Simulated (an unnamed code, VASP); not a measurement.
**Two plane-wave programs on NaH**

File INCAR:

```
ALGO     = Normal         # electronic algorithm
EDIFF    = 1E-7           # SCF threshold, eV
EDIFFG   = -0.04          # ionic threshold
ENCUT    = 1130           # plane-wave cutoff, eV
GGA      = PE             # functional
GGA_COMPAT= False        
IBRION   = 2              # ionic algorithm
ISIF     = 3              # what is computed and relaxed
ISMEAR   = 0              # smearing method
LASPH    = True           # aspherical terms in the spheres
LCHARG   = False          # write CHGCAR
LREAL    = False          # projectors in reciprocal space
LWAVE    = False          # write WAVECAR
NELM     = 120            # most SCF steps
NELMIN   = 4            
NSW      = 90             # ionic steps
PREC     = Accurate       # precision mode
SIGMA    = 0.1            # smearing width, eV
```

The input KPOINTS:

```
k-points
0
Gamma
  9 9 4
```

Contents of POSCAR:

```
NaH
1.0
    2.7146067700      0.0000000000      0.0000000000
   -1.3573033800      2.3509184200      0.0000000000
    0.0000000000      0.0000000000      4.6346619200
Na H
1 1
Direct
    0.0000000000      0.0000000000      0.5000000000
    0.0000000000      0.0000000000      0.0000000000
```

Input for the unnamed code:

```yaml
crystal:
  lattice:
    - [2.71460677, 0.0, 0.0]
    - [-1.35730338, 2.35091842, 0.0]
    - [0.0, 0.0, 4.63466192]
  atoms:
    - { symbol: Na, position: [0.0, 0.0, 0.5] }
    - { symbol: H, position: [0.0, 0.0, 0.0] }
basis:
  ecutwfc: 420
kpoints:
  mp_grid: { grid: [9, 9, 4] }
hamiltonian:
  xc: pbe
scf:
  occupations: { method: gaussian, width: 0.1 }
  lower_state_search: "off"
output:
  forces: true
  stress: true
  eigenvalues: true
relax:
  adjacent_minimum: "off"
  f_tol: 0.04
  max_steps: 70
  cell: { stress_tol: 0.4 }
```

Alike in both runs: task relaxation of cell and atoms; functional PBE; k mesh 9 × 9 × 4; occupations gaussian, width 0.1 eV; no spin polarisation.

|  | VASP | unnamed code |
| --- | --- | --- |
| version | VASP 6.6.1 | unnamed code |
| potentials or method | VASP PAW PBE potentials, release 64 (Na_sv, H), cutoff 1130 eV | scalar-relativistic, plane waves, PAW |
| valence electrons in the cell | 10 | 10 |

The unnamed code gave:

```
gap on the k mesh at the Fermi level, each at its own relaxed structure (eV)  : 2.94
relaxed volume (Å³/atom)                                                      : 38.43
relaxed length of the cell vector where the two differ most in proportion (Å) : 4.717
```

Estimate VASP's values.

gap on the k mesh at the Fermi level, each at its own relaxed structure (eV): 1.43; relaxed volume (Å³/atom): 22.96; relaxed length of the cell vector where the two differ most in proportion (Å): 3.684.

One of these differences is far larger than is usual between the two programs; its cause wasn't traced.

Noted on VASP's run: the volume moved by over 15 %.

Cost of the runs:

- unnamed code: 22 s of wall time on 1 thread of an Arm Neoverse V2, started by `dft run input.yaml --threads 1 --pin off --max-ram 2048MiB --backend cpu --events-out ev --progress --plain --runs-dir out`.

Each run was timed once on a host shared with other jobs, which can slow it. The unnamed code's time covers its whole relaxation, of 21 steps. The unnamed code was a development build. These times show the scale of the cost.
